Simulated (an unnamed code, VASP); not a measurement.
## Two plane-wave programs on AlH2

```
CELL_PARAMETERS angstrom
1.90718 -2.57881 0.00000
1.90718 2.57881 0.00000
0.00000 0.00000 2.71868
ATOMIC_POSITIONS crystal
Al 0.50000 0.50000 0.50000
H 0.85116 0.14884 0.50000
H 0.14884 0.85116 0.50000
```

Alike in both runs: functional PBE; k mesh 16 × 16 × 18; occupations gaussian, width 0.1 eV; no spin polarisation.

The unnamed code relaxed the structure, and its values are those at the end. VASP's run is a single point on that final structure, the one shown.

|  | VASP | unnamed code |
| --- | --- | --- |
| version | VASP 6.6.1 | unnamed code |
| potentials or method | VASP PAW PBE potentials, release 64 (Al, H) | scalar-relativistic, plane waves, PAW |
| plane-wave cutoff (eV) | 520 | 420 |
| valence electrons in the cell | 5 | 5 |

The unnamed code gave:

```
gap on the k mesh at the Fermi level (eV) : none
pressure (GPa)                            : 0.0
```

Problem. Estimate VASP's values.

Solution. gap on the k mesh at the Fermi level (eV): none; pressure (GPa): -0.2.

A gap of «none» marks a metal or a gap that the smearing closes. With one functional, cell and mesh, what is left measures potentials, basis and numerics.

Cost of the runs:

|  | unnamed code | VASP |
| --- | --- | --- |
| wall time | 195 s | not given |
| run on | 1 thread | 1 core |
| processor | Intel Xeon at 2.5 GHz (Skylake/Cascade Lake) | AMD EPYC 7R43 (Zen 3) |
| launch command | `dft run input.yaml --threads 1 --pin off --max-ram 2560MiB --backend cpu --events-out ev --progress --plain --runs-dir out` | `mpirun -np 1 vasp_std > vasp.out` |

Each run was timed once on a shared host, so it is rough. The unnamed code's time covers its whole relaxation, of 9 steps. The unnamed code was a development build.
